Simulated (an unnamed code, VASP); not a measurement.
## O in VASP and in the unnamed code

```xyz
1
Lattice="14.0000 0.0000 0.0000 0.0000 14.4000 0.0000 0.0000 0.0000 14.8000" Properties=species:S:1:pos:R:3 pbc="T T T"
O     7.0000    7.2000    7.4000
```

Alike in both runs: task single point; functional RPBE; k mesh 1 × 1 × 1; occupations fermi-dirac, width 0.01 eV; collinear spin.

|  | VASP | unnamed code |
| --- | --- | --- |
| version | VASP 6.6.1 | unnamed code |
| potentials or method | VASP PAW PBE potentials, release 64 (O) | plane waves (420 eV) with PAW, scalar-relativistic |
| plane-wave cutoff (eV) | 520 | 420 |
| valence electrons in the cell | 6 | 6 |

The unnamed code gave:

- gap on the k mesh at the Fermi level (eV): 1.23
- net moment per atom (μB): 2.00
- size of the moment on the site where the two differ most (μB): 2.00

Problem. What did VASP give for the same quantities?

Solution. gap on the k mesh at the Fermi level (eV): 0.85; net moment per atom (μB): 2.00; size of the moment on the site where the two differ most (μB): 1.55.

VASP's potentials were made for PBE, not for RPBE. Site moments also hang on the region over which each program counts them. The unnamed code's warnings: xc potential rough in thin density.

Run times:

- unnamed code: 56 s of wall time on 4 threads of an Arm Neoverse V2, started by `dft run input.yaml --threads 4 --pin off --max-ram 8192MiB --backend cpu --events-out ev --progress --plain --runs-dir out`.

Each run was timed once on a host shared with other jobs, which can slow it. A time includes anything else that the run computed. The unnamed code was a development build.
